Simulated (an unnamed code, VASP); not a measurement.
# GaN in VASP and in the unnamed code

The input POSCAR:

```
GaN
1.0
    3.1370217585      0.0000000000      0.0000000000
   -1.5685108793      2.7167405351      0.0000000000
    0.0000000000      0.0000000000      5.0961806304
Ga N
2 2
Direct
    0.6666666667      0.3333333333      0.5000000000
    0.3333333333      0.6666666667      0.0000000000
    0.6666666667      0.3333333333      0.8750000000
    0.3333333333      0.6666666667      0.3750000000
```

The input INCAR.step1:

```
SYSTEM = GaN
PREC = Accurate
ENCUT = 520
ISMEAR = -1
SIGMA = 0.05
LREAL = .FALSE.
LASPH = .TRUE.
NELM = 150
MAGMOM = 0 0 0 0 0 0 0 0 0 0 0 0
LSORBIT = .TRUE.
GGA_COMPAT = .FALSE.
NBANDS = 50
GGA = PE
ALGO = Normal
EDIFF = 1E-4
LWAVE = .TRUE.
LCHARG = .FALSE.
```

INCAR.step2

```
SYSTEM = GaN
PREC = Accurate
ENCUT = 520
EDIFF = 1E-6
ISMEAR = -1
SIGMA = 0.05
LREAL = .FALSE.
LASPH = .TRUE.
NELM = 150
ALGO = Normal
ISIF = 2
LWAVE = .FALSE.
LCHARG = .FALSE.
MAGMOM = 0 0 0 0 0 0 0 0 0 0 0 0
LORBIT = 11
LSORBIT = .TRUE.
GGA_COMPAT = .FALSE.
LORBMOM = .TRUE.
METAGGA = R2SCAN
LMIXTAU = .TRUE.
NBANDS = 50
ISTART = 1
```

The input KPOINTS:

```
Automatic mesh
0
G
  10 10 5
  0 0 0
```

File input.yaml:

```yaml
crystal:
  lattice:
    - [3.1370217585, 0.0, 0.0]
    - [-1.5685108793, 2.7167405351, 0.0]
    - [0.0, 0.0, 5.0961806304]
  atoms:
    - { symbol: Ga, position: [0.6666666667, 0.3333333333, 0.5] }
    - { symbol: Ga, position: [0.3333333333, 0.6666666667, 0.0] }
    - { symbol: "N", position: [0.6666666667, 0.3333333333, 0.875] }
    - { symbol: "N", position: [0.3333333333, 0.6666666667, 0.375] }
hamiltonian:
  xc: r2scan
  pseudopotentials: { kind: paw_fr }
magnetization:
  noncollinear: true
  spin_orbit: true
kpoints:
  mp_grid: { grid: [10, 10, 5] }
scf:
  occupations: { method: fermi_dirac, width: 0.05 }
output:
  forces: true
  stress: true
  eigenvalues: true
```

Alike in both runs: task single point; functional r2SCAN; k mesh 10 × 10 × 5; occupations fermi-dirac, width 0.05 eV; non-collinear spin, spin-orbit coupling.

|  | VASP | unnamed code |
| --- | --- | --- |
| version | VASP 6.6.1 | unnamed code |
| potentials or method | VASP PAW PBE potentials, release 64 (Ga_d, N) | unnamed-code PAW |
| plane-wave cutoff (eV) | 520 | 500 |
| valence electrons in the cell | 36 | 36 |

```csv
,VASP,unnamed code,unnamed code less VASP
pressure (GPa),11.3,10.0,-1.22
"traceless stress, the component that is largest in VASP (GPa)",1.54,1.62,+0.072
rms of the force components (eV/Å),0.089,0.089,-0.0001
```

VASP's potentials were made for PBE, not for r2SCAN. Atom by atom the forces differ by 0.000 eV/Å (rms over components).

Noted on the unnamed code's run: odd divisions of the mesh miss points on the zone boundary, where band edges often lie, so the gap on the mesh can be too wide.

Run times:

|  | VASP | unnamed code |
| --- | --- | --- |
| wall time | not given | 39 s |
| run on | 1 core | 2 threads |
| processor | Intel Xeon 8259CL | Arm Neoverse N1 |
| launch command | `mpirun -np 1 vasp_ncl > vasp.out` | `dft run input.yaml --threads 2 --pin off --max-ram 5120MiB --backend cpu --events-out ev --progress --plain --runs-dir out` |

Each time is that of a single run on a host shared with other jobs, which can slow it. A time includes anything else that the run computed. The unnamed code was a development build.
